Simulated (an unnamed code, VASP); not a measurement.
# One calculation of GeCl2, two programs

The input INCAR:

```
SYSTEM = GeCl2
PREC = Accurate
ENCUT = 600
EDIFF = 1E-6
ISMEAR = 0
SIGMA = 0.1
LREAL = .FALSE.
LASPH = .TRUE.
NELM = 100
ALGO = Normal
ISIF = 3
LWAVE = .FALSE.
LCHARG = .FALSE.
GGA = PE
IBRION = 2
NSW = 90
EDIFFG = -0.04
```

File KPOINTS:

```
Automatic mesh
0
G
  4 4 4
  0 0 0
```

The input POSCAR:

```
GeCl2
1.0
    4.5514110700     -4.5514110700      0.0000000000
    4.5514110700      4.5514110700      0.0000000000
    0.0000000000      0.0000000000      4.5514110700
Ge Cl
3 6
Direct
    0.0000000000      0.0000000000      0.5000000000
    0.0000000000      0.5000000000      0.0000000000
    0.5000000000      0.0000000000      0.0000000000
    0.7707966700      0.7707966700      0.0000000000
    0.2707966700      0.7292033300      0.0000000000
    0.0000000000      0.5000000000      0.5000000000
    0.2292033300      0.2292033300      0.0000000000
    0.7292033300      0.2707966700      0.0000000000
    0.5000000000      0.0000000000      0.5000000000
```

Input for the unnamed code:

```yaml
crystal:
  lattice:
    - [4.55141107, -4.55141107, 0.0]
    - [4.55141107, 4.55141107, 0.0]
    - [0.0, 0.0, 4.55141107]
  atoms:
    - { symbol: Ge, position: [0.0, 0.0, 0.5] }
    - { symbol: Ge, position: [0.0, 0.5, 0.0] }
    - { symbol: Ge, position: [0.5, 0.0, 0.0] }
    - { symbol: Cl, position: [0.77079667, 0.77079667, 0.0] }
    - { symbol: Cl, position: [0.27079667, 0.72920333, 0.0] }
    - { symbol: Cl, position: [0.0, 0.5, 0.5] }
    - { symbol: Cl, position: [0.22920333, 0.22920333, 0.0] }
    - { symbol: Cl, position: [0.72920333, 0.27079667, 0.0] }
    - { symbol: Cl, position: [0.5, 0.0, 0.5] }
basis:
  ecutwfc: 420
kpoints:
  mp_grid: { grid: [4, 4, 4] }
hamiltonian:
  xc: pbe
scf:
  occupations: { method: gaussian, width: 0.1 }
  lower_state_search: "off"
output:
  forces: true
  stress: true
  eigenvalues: true
relax:
  adjacent_minimum: "off"
  f_tol: 0.04
  max_steps: 70
  cell: { stress_tol: 0.4 }
```

Alike in both runs: task relaxation of cell and atoms; functional PBE; k mesh 4 × 4 × 4; occupations gaussian, width 0.1 eV; no spin polarisation.

|  | VASP | unnamed code |
| --- | --- | --- |
| version | VASP 6.6.1 | unnamed code |
| potentials or method | VASP PAW PBE potentials, release 64 (Ge_d, Cl) | scalar-relativistic, plane waves, PAW |
| plane-wave cutoff (eV) | 600 | 420 |
| valence electrons in the cell | 84 | 84 |

```csv
,VASP,unnamed code,unnamed code less VASP
"gap on the k mesh at the Fermi level, each at its own relaxed structure (eV)",none,none,-
relaxed volume (Å³/atom),28.42,28.15,-0.274
relaxed length of the cell vector where the two differ most in proportion (Å),7.117,7.085,-0.0316
```

A gap of «none» marks a metal or a gap that the smearing closes.

Noted on VASP's run: the volume moved by over 15 %.

How long it took:

- unnamed code: 274 s of wall time on 1 thread of an Intel Xeon at 2.5 GHz (Skylake/Cascade Lake), started by `dft run input.yaml --threads 1 --pin off --max-ram 2560MiB --backend cpu --events-out ev --progress --plain --runs-dir out`.

Each time is that of a single run on a host shared with other jobs, which can slow it. The unnamed code's time covers its whole relaxation, of 9 steps. The unnamed code was a development build. These times show the scale of the cost.
